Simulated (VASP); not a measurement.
Set up this calculation in VASP 6.6.1, as the native input.

- Task: single point
- Functional: PBE
- Potentials or basis: VASP PAW PBE potentials, release 64 (Si, C)
- Cutoff: 520 eV
- k mesh: 1 × 1 × 1
- Occupations: fermi-dirac, width 0.02 eV
- Spin: no spin polarisation
- Dipole correction: no
- Further INCAR settings: LREAL = Auto; ALGO = Normal; EDIFF = 1e-06; NBANDS = 163

The structure of Si62C (a cell with a defect) lies in POSCAR:

```
Si62C
1.0
   10.8600000000      0.0000000000      0.0000000000
    0.0000000000     10.8600000000      0.0000000000
    0.0000000000      0.0000000000     10.8600000000
Si C
62 1
Direct
    0.4999190608      0.0000809392      0.0023024862
    0.6284772560      0.1201355433      0.1296632597
    0.7488384899      0.2505706262      0.0005706262
    0.8801395948      0.3739668508      0.1239668508
    0.7501848987     -0.0092335175      0.2600010129
    0.8750244936      0.1244553407      0.3749755064
    0.0002312155     -0.0046771639      0.0001213628
    0.1268486188      0.1201072744      0.1231513812
    0.2507100368      0.2492899632     -0.0007100368
    0.3798927256      0.3731513812      0.1231513812
    0.5046771639      0.4997687845      0.0001213628
    0.6314239411      0.6254810313      0.1315532228
    0.7499675875      0.7500324125      0.0005639042
    0.8745189687      0.8685760589      0.1315532228
    0.2498786372     -0.0046771639      0.2497687845
    0.3743457643      0.1256542357      0.3754995396
    0.5046771639      0.2501213628      0.2497687845
    0.6314239411      0.3815532228      0.3754810313
    0.7660725599      0.5025037753      0.2525037753
    0.5002523020     -0.0002523020      0.5009453959
    0.6232245856      0.1262099448      0.6267754144
    0.7499675875      0.2505639042      0.5000324125
    0.8745189687      0.3815532228      0.6185760589
    0.7490546041     -0.0002523020      0.7497476980
    0.8745004604      0.1256542357      0.8756542357
    0.0023883978      0.4976116022     -0.0051476980
    0.1260331492      0.6198604052      0.1239668508
    0.2494293738      0.7511615101      0.0005706262
    0.3798644567      0.8715227440      0.1296632597
    0.0023883978      0.2448523020      0.2476116022
    0.1260331492      0.3739668508      0.3698604052
    0.2551476980      0.4976116022      0.2476116022
    0.3755446593      0.6249755064      0.3749755064
    0.5092335175      0.7498151013      0.2600010129
    0.6367004604      0.8632995396      0.4024453039
   -0.0100010129     -0.0092335175      0.4998151013
    0.1203367403      0.1201355433      0.6215227440
    0.2494293738      0.2505706262      0.5011615101
    0.3798644567      0.3796632597      0.6215227440
    0.5092335175      0.5100010129      0.4998151013
    0.6367004604      0.6524453039      0.6132995396
    0.8475546961      0.8632995396      0.6132995396
    0.2476975138      0.0000809392      0.7500809392
    0.3747844383      0.1252155617      0.8752155617
    0.4999190608      0.2523024862      0.7500809392
    0.6284772560      0.3796632597      0.8701355433
    0.7501848987      0.5100010129      0.7407664825
    0.8750244936      0.6249755064      0.8744553407
   -0.0025037753      0.7339274401      0.2525037753
    0.1184467772      0.8685760589      0.3754810313
   -0.0025037753      0.5025037753      0.4839274401
    0.1184467772      0.6254810313      0.6185760589
    0.2494360958      0.7500324125      0.5000324125
    0.3737900552      0.8767754144      0.6267754144
    0.0002312155      0.2501213628      0.7453228361
    0.1268486188      0.3731513812      0.8701072744
    0.2498786372      0.4997687845      0.7453228361
    0.3743457643      0.6254995396      0.8756542357
    0.5002523020      0.7509453959      0.7497476980
    0.6232245856      0.8767754144      0.8762099448
   -0.0100010129      0.7498151013      0.7407664825
    0.1203367403      0.8715227440      0.8701355433
    0.7140318600      0.7859681400      0.5359681400
```

The input as run:

INCAR

```
PREC     = Accurate       # precision mode
ENCUT    = 520            # plane-wave cutoff, eV
EDIFF    = 1E-6           # SCF threshold, eV
ISMEAR   = -1             # smearing method
SIGMA    = 0.02           # smearing width, eV
LREAL    = Auto         
LASPH    = True           # aspherical terms in the spheres
NELM     = 80             # most SCF steps
ALGO     = Normal         # electronic algorithm
ISIF     = 2              # what is computed and relaxed
LWAVE    = False          # write WAVECAR
LCHARG   = True           # write CHGCAR
GGA      = PE             # functional
LELF     = True           # ELF
LVHAR    = True         
NBANDS   = 163            # bands
```

KPOINTS

```
regular mesh
0
Gamma
  1 1 1
```

Potentials or basis: VASP PAW PBE potentials, release 64 (Si, C).

The run is started by

```sh
$ cat potpaw_PBE.64/Si/POTCAR potpaw_PBE.64/C/POTCAR > POTCAR
$ mpirun -np 1 vasp_gam > vasp.out
```

Results of the run:

```
Pressure      : 0.7 GPa
Largest force : 0.035 eV/Å
```

Caveat: the k points lie up to 0.58 Å⁻¹ apart.

Wall time 7.3 min on 1 thread of Intel(R) Xeon(R) Platinum 8259CL CPU @ 2.50GHz (Skylake/Cascade Lake) (shared host), peak memory 1 GiB.
